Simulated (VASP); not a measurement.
The system is YN.

```
Y N
1.0
     0.00000    2.59394    2.59394
     2.59394    0.00000    2.59394
     2.59394    2.59394    0.00000
Y N
1 1
Direct
  0.00000 0.00000 0.00000
  0.25000 0.25000 0.25000
```

Base run:

```yaml
Program: VASP 6.6.1
Functional: PBE
Potentials_or_basis: VASP PAW PBE potentials, release 64 (Y_sv, N)
Cutoff: 600 eV
k_mesh: 9 × 9 × 9
Occupations: fermi-dirac, width 0.05 eV
Spin: no spin polarisation
```

Its results: band gap on the k mesh 2.24 eV (least direct gap 2.35 eV); pressure 6.2 GPa.

Problem. The run is repeated on the same cell with these changes: functional from PBE to HSE06; cutoff from 600 eV to 520 eV; k mesh from 9 × 9 × 9 to 6 × 6 × 6. What comes out?

Solution. Band gap on the k mesh 3.17 eV (least direct gap 3.31 eV); pressure 4.6 GPa.

Several settings changed at once.

Caveats: the cell stands under pressure; an odd mesh through Γ misses points on the zone boundary, where band edges can lie (at least some runs); the PAW data sets were made with another functional, which shifts forces and pressure a little (at least some runs).

Wall-clock times with 2 atoms in the input: PBE single point, 25 s on one MPI rank of Intel Xeon Platinum 8488C (Sapphire Rapids); HSE06 single point, 45 min on one MPI rank of Intel Xeon Platinum 8375C (Ice Lake). Launch command: `mpirun -np 1 vasp_std > vasp.out`. Each time covers all that its run computed. The hosts were shared, so the times are rough.
